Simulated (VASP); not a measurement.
# Te2Mo in VASP: a series of runs

The runs below take Te2Mo through single point, with PBE+D3(BJ).

All numbers are computed with VASP 6.6.1; they aren't measurements. Logs are shortened: lines on timing, memory, paths and dates and some standing lists are left out, and cuts for length are marked.

**1. The cell of the first run**

The cell holds a slab with vacuum, 3 atoms: a = 3.505 Å, b = 3.505 Å, c = 32.000 Å, α = 90.00°, β = 90.00°, γ = 120.00°.

**2. Single point, PBE+D3(BJ)**

Input file INCAR:

```
PREC = Accurate
ENCUT = 400
EDIFF = 1E-6
ISMEAR = 0
SIGMA = 0.02
LREAL = False
LASPH = True
NELM = 120
ALGO = Normal
ISIF = 2
LWAVE = False
LCHARG = True
LDIPOL = True
IDIPOL = 3
DIPOL = 0.5 0.5 0.500
GGA = PE
IVDW = 12
LELF = True
LVHAR = True
LVACPOTAV = True
NBANDS = 20
GGA_COMPAT = False
NELMDL = -8
```

Input file KPOINTS:

```
Automatic mesh
0
Gamma
  9 9 1
```

Input file POSCAR:

```
Te2Mo
1.0
    3.5050000000      0.0000000000      0.0000000000
   -1.7525000000      3.0354190403      0.0000000000
    0.0000000000      0.0000000000     32.0000000000
Mo Te
1 2
Direct
    0.0000000000      0.0000000000      0.5000000000
    0.3333333333      0.6666666667      0.5552968750
    0.3333333333      0.6666666667      0.4447031250
```

Potentials or basis: VASP PAW PBE potentials, release 64 (Mo_sv, Te).

Command:

```sh
$ cat potpaw_PBE.64/Mo_sv/POTCAR potpaw_PBE.64/Te/POTCAR > POTCAR
$ mpirun -np 1 vasp_std > vasp.out
```

OUTCAR:

```text
PREC = Accurate
   ENCUT = 400
   EDIFF = 1E-6
   ISMEAR = 0
   LREAL = False
   LASPH = True
   NELM = 120
   ISIF = 2
   GGA = PE
   IVDW = 12
   NELMDL = -8
 IVDW          = 12

 ion  position               nearest neighbor table
   1  0.000  0.000  0.500-   2 2.69   3 2.69   2 2.69   3 2.69   2 2.69   3 2.69
   2  0.333  0.667  0.555-   1 2.69   1 2.69   1 2.69   3 3.54
   3  0.333  0.667  0.445-   1 2.69   1 2.69   1 2.69   2 3.54

  LATTYP: Found a hexagonal cell.
 ALAT       =     3.5050000000
 C/A-ratio  =     9.1298145506

  Lattice vectors:

 A1 = (   3.5050000000,   0.0000000000,   0.0000000000)
 A2 = (  -1.7525000000,   3.0354190403,   0.0000000000)
 A3 = (   0.0000000000,   0.0000000000,  32.0000000000)

Analysis of symmetry for initial positions (statically):
=====================================================================
 Subroutine PRICEL returns:
 Original cell was already a primitive cell.

 Routine SETGRP: Setting up the symmetry group for a
 hexagonal supercell.

 Subroutine GETGRP returns: Found 12 space group operations
 (whereof 12 operations were pure point group operations)
 out of a pool of 24 trial point group operations.

The static configuration has the point symmetry D_3h.

Analysis of symmetry for dynamics (positions and initial velocities):
=====================================================================
 Subroutine PRICEL returns:
 Original cell was already a primitive cell.

 Routine SETGRP: Setting up the symmetry group for a
 hexagonal supercell.

 Subroutine GETGRP returns: Found 12 space group operations
 (whereof 12 operations were pure point group operations)
 out of a pool of 24 trial point group operations.

The dynamic configuration has the point symmetry D_3h.

 Subroutine INISYM returns: Found 12 space group operations
 (whereof 12 operations are pure point group operations),
 and found     1 'primitive' translations

----------------------------------------------------------------------------------------

                                     Primitive cell

  volume of cell :     340.4526

  direct lattice vectors                    reciprocal lattice vectors
     3.505000000  0.000000000  0.000000000     0.285306705  0.164721903  0.000000000
    -1.752500000  3.035419040  0.000000000     0.000000000  0.329443806  0.000000000
     0.000000000  0.000000000 32.000000000     0.000000000  0.000000000  0.031250000

  length of vectors
     3.505000000  3.505000000 32.000000000     0.329443806  0.329443806  0.031250000

  position of ions in fractional coordinates (direct lattice)
     0.000000000  0.000000000  0.500000000
     0.333333333  0.666666667  0.555296875
     0.333333333  0.666666667  0.444703125

  ion indices of the primitive-cell ions
   primitive index   ion index
                 1           1
                 2           2
                 3           3

----------------------------------------------------------------------------------------

 KPOINTS: Automatic mesh

Automatic generation of k-mesh.
 Grid dimensions read from file:
 generate k-points for:    9    9    1

 Generating k-lattice:

  Cartesian coordinates                     Fractional coordinates (reciprocal lattice)
     0.031700745  0.018302434  0.000000000     0.111111111  0.000000000  0.000000000
     0.000000000  0.036604867  0.000000000     0.000000000  0.111111111  0.000000000
     0.000000000  0.000000000  0.031250000     0.000000000  0.000000000  1.000000000

  Length of vectors
     0.036604867  0.036604867  0.031250000

  Shift w.r.t. Gamma in fractional coordinates (k-lattice)
     0.000000000  0.000000000  0.000000000

 Subroutine IBZKPT returns following result:
 ===========================================

 Found     12 irreducible k-points:

 Following reciprocal coordinates:
            Coordinates               Weight
  0.000000  0.000000  0.000000      1.000000
  0.111111 -0.000000  0.000000      6.000000
  0.222222 -0.000000  0.000000      6.000000
  0.333333 -0.000000  0.000000      6.000000
  0.444444 -0.000000  0.000000      6.000000
  0.111111  0.111111  0.000000      6.000000
  0.222222  0.111111  0.000000     12.000000
  0.333333  0.111111  0.000000     12.000000
  0.444444  0.111111  0.000000      6.000000
  0.222222  0.222222  0.000000      6.000000
  0.333333  0.222222  0.000000     12.000000
  0.333333  0.333333  0.000000      2.000000
   k-points           NKPTS =     12   k-points in BZ     NKDIM =     12   number of bands    NBANDS=     20
   number of dos      NEDOS =    301   number of ions     NIONS =      3
   total plane-waves  NPLWV = 120960
   dimension x,y,z NGX =    24 NGY =   24 NGZ =  210
   dimension x,y,z NGXF=    48 NGYF=   48 NGZF=  420
   ions per type =               1   2
   NGX,Y,Z   is equivalent  to a cutoff of  11.38, 11.38, 10.91 a.u.
   NGXF,Y,Z  is equivalent  to a cutoff of  22.77, 22.77, 21.82 a.u.
 SYSTEM =  unknown system
   PREC   = accura    normal or accurate (medium, high low for compatibility)
   ISTART =      0    job   : 0-new  1-cont  2-samecut
   ICHARG =      2    charge: 1-file 2-atom 10-const
   ISPIN  =      1    spin polarized calculation?
   LNONCOLLINEAR =      F non collinear calculations
   LSORBIT =      F    spin-orbit coupling
   LASPH  =      T    aspherical Exc in radial PAW
   ENCUT  =  400.0 eV  29.40 Ry    5.42 a.u.   5.72  5.72 52.18*2*pi/ulx,y,z
   NELM   =    120;   NELMIN=  2; NELMDL= -8     # of ELM steps
   EDIFF  = 0.1E-05   stopping-criterion for ELM
   LREAL  =      F    real-space projection
   EDIFFG = 0.1E-04   stopping-criterion for IOM
   NSW    =      0    number of steps for IOM
   IBRION =     -1    ionic relax: 0-MD 1-quasi-New 2-CG
   NFREE  =      0    steps in history (QN), initial steepest desc. (CG)
   ISIF   =      2    stress and relaxation
   ISYM   =      2    0-nonsym 1-usesym 2-fastsym
   POTIM  = 0.5000    time-step for ionic-motion
   TEBEG  =    0.0;   TEEND  =   0.0 temperature during run
   PSTRESS=    0.0 pullay stress
   NELECT =      26.0000    total number of electrons
   NUPDOWN=      -1.0000    fix difference up-down
   EMIN   =  10.00;   EMAX   =-10.00  energy-range for DOS
   EFERMI =   0.00;   METHOD = LEGACY
   ISMEAR =     0;   SIGMA  =   0.02  broadening in eV -4-tet -1-fermi 0-gaus
   EFERMI_NEDOS =   21; number of points for ismear=-14 and -15
   IALGO  =     38    algorithm
   IMIX   =      4    mixing-type and parameters
     AMIX     =   0.40;   BMIX     =  1.00
     AMIX_MAG =   1.60;   BMIX_MAG =  1.00
  volume/ion in A,a.u.               =     113.48       765.83
  Fermi-wavevector in a.u.,A,eV,Ry     =   0.694566  1.312540  6.563755  0.482422
  Thomas-Fermi vector in A             =   1.777095
   LORBIT       =      0    0 simple, 1 ext, 2 COOP (PROOUT), +10 PAW based schemes
   GGA     = PE    functional components
   LHFCALC =     F    Hartree Fock is set to
   AEXX    =    0.0000 exact exchange contribution
   IVDW    =    12    specifies the selected vdW correction
   LEPSILON=     F    determine dielectric tensor
   LRPA    =     F    only Hartree local field effects (RPA)
 non-spin polarized calculation
 Gauss-broadening in eV      SIGMA  =   0.02
  energy-cutoff  :      400.00
  volume of cell :      340.45
 maximum number of plane-waves:      6213
 NGX is ok and might be reduce to    24
   NGX = 11   NGY = 11   NGZ =105

 dipolmoment           0.000000      0.000000      0.000000 electrons x Angstroem

 number of electron      26.0000011 magnetization

 dipolmoment           0.000000      0.000000     -0.000000 electrons x Angstroem

 Free energy of the ion-electron system (eV)
  ---------------------------------------------------
  ext. energy  EPLUGINS =         0.00000000
  ---------------------------------------------------
  free energy    TOTEN  =       -17.96109867 eV

  energy without entropy =      -17.96109867  energy(sigma->0) =      -17.96109867

 E-fermi :  -1.9071     XC(G=0):  -2.6505

 val. band max:       -2.1027866283   @ k =   0.3333   0.3333   0.0000
 cond. band min:      -0.9699357981   @ k =   0.3333   0.3333   0.0000
 fundamental gap:      1.1328508302
 Fermi energy:        -1.9071454842

 k-point     1 :       0.0000    0.0000    0.0000
  band No.  band energies     occupation
      1     -62.6822      2.00000
      2     -36.8684      2.00000
      3     -36.7415      2.00000
      4     -36.7415      2.00000
      5     -14.8637      2.00000
      6     -13.8056      2.00000
[... 12 lines left out ...]
     19       2.4124      0.00000
     20       2.8853      0.00000

 k-point     2 :       0.1111   -0.0000    0.0000
  band No.  band energies     occupation
      1     -62.6809      2.00000
      2     -36.8646      2.00000
      3     -36.7581      2.00000
      4     -36.7453      2.00000
      5     -14.6872      2.00000
      6     -13.6868      2.00000
[... 12 lines left out ...]
     19       2.6224      0.00000
     20       3.0910      0.00000

 k-point     3 :       0.2222   -0.0000    0.0000
  band No.  band energies     occupation
      1     -62.6778      2.00000
      2     -36.8551      2.00000
      3     -36.7996      2.00000
      4     -36.7550      2.00000
      5     -14.1890      2.00000
      6     -13.3527      2.00000
[... 12 lines left out ...]
     19       3.2201      0.00000
     20       3.6863      0.00000

 k-point     4 :       0.3333   -0.0000    0.0000
  band No.  band energies     occupation
      1     -62.6742      2.00000
      2     -36.8463      2.00000
      3     -36.8442      2.00000
      4     -36.7659      2.00000
      5     -13.4859      2.00000
      6     -12.8906      2.00000
[... 153 lines left out ...]
 k-point    11 :       0.3333    0.2222    0.0000
  band No.  band energies     occupation
      1     -62.6708      2.00000
      2     -36.8603      2.00000
      3     -36.8340      2.00000
      4     -36.8058      2.00000
      5     -12.6384      2.00000
      6     -12.3353      2.00000
[... 12 lines left out ...]
     19       4.3567      0.00000
     20       5.0247      0.00000

 k-point    12 :       0.3333    0.3333    0.0000
  band No.  band energies     occupation
      1     -62.6702      2.00000
      2     -36.8480      2.00000
      3     -36.8321      2.00000
      4     -36.8282      2.00000
      5     -12.4619      2.00000
      6     -12.2145      2.00000
[... 12 lines left out ...]
     19       3.2030      0.00000
     20       5.3559      0.00000

------------------------ aborting loop because EDIFF is reached ----------------------------------------

 vacuum level on the upper side and lower side of the slab       (xc-potential included)        -0.136        -0.136

 Edisp (eV)   -1.21439

 E8    (eV) :    -0.5917

  FORCE on cell =-STRESS in cart. coord.  units (eV):
  Direction    XX          YY          ZZ          XY          YZ          ZX
  --------------------------------------------------------------------------------------
  -------------------------------------------------------------------------------------
  Total       0.80424     0.80424     2.38174    -0.00000     0.00000     0.00000
  in kB       3.78476     3.78476    11.20854    -0.00000     0.00000     0.00000
  external pressure =        6.26 kB  Pullay stress =        0.00 kB

 VOLUME and BASIS-vectors are now :
 -----------------------------------------------------------------------------
  energy-cutoff  :      400.00
  volume of cell :      340.45
      direct lattice vectors                 reciprocal lattice vectors
     3.505000000  0.000000000  0.000000000     0.285306705  0.164721903  0.000000000
    -1.752500000  3.035419040  0.000000000     0.000000000  0.329443806  0.000000000
     0.000000000  0.000000000 32.000000000     0.000000000  0.000000000  0.031250000

 POSITION                                       TOTAL-FORCE (eV/Angst)
 -----------------------------------------------------------------------------------
      0.00000      0.00000     16.00000        -0.000000     -0.000000      0.000000
     -0.00000      2.02361     17.76950         0.000000      0.000000      0.704986
     -0.00000      2.02361     14.23050        -0.000000     -0.000000     -0.704986
 -----------------------------------------------------------------------------------
    total drift:                                0.000000     -0.000000     -0.000000

  FREE ENERGIE OF THE ION-ELECTRON SYSTEM (eV)
  ---------------------------------------------------
  free  energy   TOTEN  =       -19.1754841411 eV

  energy  without entropy=      -19.1754841411  energy(sigma->0) =      -19.17548414

 vacuum level on the upper side and lower side of the slab         2.836         2.836
```

Wall time 51 s (1 thread of Intel Xeon 6975P-C (Granite Rapids), shared host); peak memory 0.35 GiB.

Results:

```yaml
Free_energy: -19.1755 eV
Largest_force: 0.705 eV/Å
Band_gap_on_the_k_mesh: 1.13 eV, direct
Dispersion_energy_per_atom: -0.405 eV
Ionisation_potential_of_the_upper_face: 4.94 eV
```

Forces on the atoms (eV/Å):
```
Mo   0.000  0.000  0.000
Te   0.000  0.000  0.705
Te   0.000  0.000 -0.705
```

Levels at points of the mesh, in eV from the valence-band top:
```
           k point  band 9  band 10  band 11  band 12  band 13  band 14  band 15  band 16  band 17  band 18
(0.00, 0.00, 0.00)   -1.75    -1.68    -0.91    -0.91    -0.44     3.28     3.28     3.62     3.62     4.28
```

Caveat: spin-orbit coupling is left out, which moves the levels of the heavy elements.

**3. Single point, PBE+D3(BJ)**

Input file INCAR:

```
SYSTEM = Te2Mo
ALGO = Normal
DIPOL = 0.5 0.5 0.500
EDIFF = 1E-6
ENCUT = 400
GGA = PE
GGA_COMPAT = .False.
IDIPOL = 3
ISIF = 2
ISMEAR = 0
IVDW = 12
LASPH = .True.
LCHARG = .True.
LDIPOL = .True.
LELF = .True.
LREAL = .False.
LVACPOTAV = .True.
LVHAR = .True.
LWAVE = .False.
NBANDS = 20
NELM = 120
NELMDL = -8
PREC = Accurate
SIGMA = 0.02
```

Input file KPOINTS:

```
k-points
0
Gamma
  9 9 1
  0 0 0
```

Input file POSCAR:

```
Te2Mo
1.0
    3.5050000000      0.0000000000      0.0000000000
   -1.7525000000      3.0354190403      0.0000000000
    0.0000000000      0.0000000000     32.0000000000
Mo Te
1 2
Direct
    0.0000000000      0.0000000000      0.5000000000
    0.3333333333      0.6666666667      0.5582500000
    0.3333333333      0.6666666667      0.4417500000
```

Potentials or basis: VASP PAW PBE potentials, release 64 (Mo_sv, Te).

Command:

```sh
$ cat potpaw_PBE.64/Mo_sv/POTCAR potpaw_PBE.64/Te/POTCAR > POTCAR
$ mpirun -np 1 vasp_std > vasp.out
```

Run time: 50 s. Hardware: 1 thread of Intel Xeon 6975P-C (Granite Rapids), shared host; peak memory 0.35 GiB.

It converged, with:

| Property | Result |
| --- | --- |
| Free energy | -19.1802 eV |
| Largest force | 0.597 eV/Å |
| Band gap on the k mesh | 1.18 eV, indirect (least direct gap 1.23 eV) |
| Dispersion energy per atom | -0.396 eV |

Forces on the atoms (eV/Å):
```
Mo   0.000  0.000  0.000
Te   0.000  0.000 -0.597
Te   0.000  0.000  0.597
```

Levels at points of the mesh, in eV from the valence-band top:
```csv
k point,band 10,band 11,band 12,band 13,band 14,band 15,band 16,band 17
"(0.00, 0.00, 0.00)",-1.46,-0.73,-0.73,-0.69,3.13,3.13,3.35,3.35
```

Caveat: spin-orbit coupling is left out, which moves the levels of the heavy elements.
